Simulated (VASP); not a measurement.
TlGa2S4:

```
S Ga Tl
1.0
     0.00000    5.50950    0.00000
     5.50950    0.00000    0.00000
     2.75475    2.75475   -5.14687
S Ga Tl
4 2 1
Cartesian
  4.1321 4.1872 -3.8087
  1.4325 4.1321 -1.3382
  6.8869 6.8318 -3.8087
  4.0770 1.3774 -1.3382
  2.7548 5.5095 -2.5734
  2.7548 2.7548 0.0000
  0.0000 0.0000 0.0000
```

Base run:

```yaml
Program: VASP 6.6.1
Functional: PBE
Potentials_or_basis: VASP PAW PBE potentials, release 64 (S, Ga_d, Tl_d)
Cutoff: 500 eV
k_mesh: 4 × 4 × 4
Occupations: fermi-dirac, width 0.0648 eV
Spin: no spin polarisation
```

Its results: band gap on the k mesh zero (an odd number of electrons rules out a gap without spin polarisation); pressure 11.9 GPa; largest force 2.339 eV/Å.

Q: The run is repeated on the same cell with these changes: functional from PBE to PBEsol; occupations from fermi-dirac, width 0.0648 eV to methfessel-paxton, width 0.1 eV. What comes out?

A: Band gap on the k mesh zero (an odd number of electrons rules out a gap without spin polarisation); pressure 8.7 GPa; largest force 2.208 eV/Å.

Caveats: the cell stands under pressure; spin-orbit coupling is left out, which moves the levels of the heavy elements; an odd number of electrons without spin polarisation forces a metal; a magnetic or distorted state may lie lower; the PAW data sets were made with another functional, which shifts forces and pressure a little (at least some runs).

Wall time of the runs with 7 atoms in the input: PBEsol single point, 1.8 min; PBE single point, 2.3 min. They ran on one MPI rank of Intel Xeon (Emerald Rapids). Launch command: `mpirun -np 1 vasp_std > vasp.out`. Each time covers all that its run computed. The hosts were shared with other jobs, which can slow a run.
